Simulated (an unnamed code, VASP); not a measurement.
# Ta2N in VASP and in the unnamed code

```
Ta N
1.0
     5.29657    0.00000    0.00000
    -2.64829    4.58697    0.00000
     0.00000    0.00000    4.93918
Ta N
6 3
Direct
  0.66636 0.66636 0.75362
  0.00000 0.33364 0.75362
  0.33364 0.00000 0.75362
  0.33364 0.33364 0.24638
  0.00000 0.66636 0.24638
  0.66636 0.00000 0.24638
  0.66667 0.33333 0.50000
  0.33333 0.66667 0.50000
  0.00000 0.00000 0.00000
```

Alike in both runs: task relaxation of cell and atoms; functional PBE; dispersion D3(BJ); k mesh 9 × 9 × 8; occupations gaussian, width 0.1 eV; no spin polarisation.

```csv
,VASP,unnamed code
version,VASP 6.6.1,unnamed code
potentials or method,"VASP PAW PBE potentials, release 64 (Ta_pv, N)","scalar-relativistic, plane waves, PAW"
plane-wave cutoff (eV),600,420
valence electrons in the cell,81,93
```

```csv
,VASP,unnamed code,unnamed code less VASP
"gap on the k mesh at the Fermi level, each at its own relaxed structure (eV)",none,none,-
relaxed volume (Å³/atom),13.19,13.16,-0.022
relaxed length of the cell vector where the two differ most in proportion (Å),5.276,5.273,-0.0032
```

A gap of «none» marks a metal or a gap that the smearing closes. VASP's potentials hold 81 valence electrons a cell and the unnamed code's 93, so a difference there can come from the potentials and not from the codes.

Spin-orbit coupling is off throughout.

Time and hardware:

- unnamed code: 36 s of wall time on 4 threads of an Intel Xeon 6975P-C (Granite Rapids), started by `dft run input.yaml --threads 4 --pin off --max-ram 10240MiB --backend cpu --events-out ev --progress --plain --runs-dir out`.

Each run was timed once on a shared host, so it is rough. The unnamed code's time covers its whole relaxation, of 9 steps. The unnamed code was a development build.
